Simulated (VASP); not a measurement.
**Si15GeC15 (a cell with a defect): single point with PBE**

The system is Si15GeC15 (a cell with a defect).

```
Si Ge C
1.0
     6.18792    0.00000    0.00000
    -3.09396    5.35890    0.00000
     0.00000    0.00000   10.12878
Si Ge C
15 1 15
Cartesian
  1.5417 0.9008 9.5197
  -0.0141 -0.0215 7.0036
  0.0189 0.0218 1.8940
  -0.0013 3.5734 9.5196
  -1.5761 4.4550 4.4639
  -1.5779 2.6871 7.0036
  -1.5241 2.6941 1.8939
  4.6363 0.8966 9.5100
  3.5010 1.5551 4.2886
  3.0589 -0.0141 6.9977
  3.0971 0.0080 1.8797
  3.0914 3.5772 9.5163
  1.5449 4.9429 4.2886
  1.5109 2.6647 7.0578
  1.5747 2.7015 1.9106
  0.0516 1.8218 4.4729
  1.5224 0.8856 7.6094
  0.0381 1.8145 2.4506
  -0.0052 0.0115 -0.0162
  -0.0241 3.5642 7.6094
  -1.5457 4.4726 2.5250
  -1.5752 2.7507 5.1261
  -1.5449 2.6784 -0.0163
  4.6209 0.8877 7.5751
  3.1204 1.7954 2.4808
  3.0044 -0.0456 5.1200
  3.0922 0.0051 -0.0197
  3.0571 3.5574 7.6047
  1.5628 4.4932 2.4808
  3.1363 5.3077 5.1261
  1.5535 2.6893 0.0034
```

| Property | Result |
| --- | --- |
| Program | VASP 6.6.1 |
| Task | single point |
| Functional | PBE |
| Potentials or basis | VASP PAW PBE potentials, release 64 (Si, Ge_d, C) |
| Cutoff | 520 eV |
| k mesh | 1 × 1 × 1 |
| Occupations | fermi-dirac, width 0.01 eV |
| Spin | no spin polarisation |

| Quantity | Value |
| --- | --- |
| Pressure | 7.2 GPa |
| Largest force | 0.023 eV/Å |
| Band gap on the k mesh | 0.68 eV |

Forces on the atoms (eV/Å):
```
Si  -0.002  0.003  0.003
Si   0.000 -0.001  0.015
Si   0.000 -0.005 -0.002
Si   0.001 -0.001  0.002
Si  -0.002 -0.003  0.001
Si   0.000  0.002  0.013
Si  -0.003  0.004 -0.001
Si   0.002 -0.001  0.005
Si   0.008 -0.007 -0.006
Si  -0.002  0.000  0.013
Si  -0.004 -0.004  0.004
Si  -0.002 -0.001  0.000
Si  -0.001  0.012 -0.008
Si   0.001  0.001  0.010
Si  -0.001  0.001 -0.008
Ge  -0.021 -0.006  0.002
C    0.008 -0.004 -0.011
C   -0.001 -0.007  0.001
C   -0.003 -0.007 -0.001
C    0.000  0.009 -0.011
C    0.000 -0.005  0.006
C    0.008  0.009 -0.012
C   -0.010 -0.001  0.001
C    0.004  0.002 -0.004
C   -0.007  0.004  0.007
C   -0.003  0.003 -0.005
C    0.006 -0.003  0.002
C    0.020  0.009 -0.007
C    0.001 -0.003  0.004
C    0.007  0.006 -0.011
C   -0.005 -0.005  0.000
```

Stress tensor (GPa, compression positive):
```
10.98 -1.71 -1.71
-1.71 12.96 -0.98
-1.71 -0.98 -2.33
```

Levels at points of the mesh, in eV from the valence-band top:
```tsv
k point	band 64	band 65	band 66	band 67	band 68	band 69	band 70	band 71
(0.00, 0.00, 0.00)	-1.75	-1.49	-1.48	0.00	0.68	0.73	1.11	1.24
```

Run time: 80 s on 1 thread of Intel Xeon 8481C (shared host), peak memory 0.4 GiB.

Caveat: the k points lie up to 1.17 Å⁻¹ apart, too coarse for converged energies, forces and pressures.
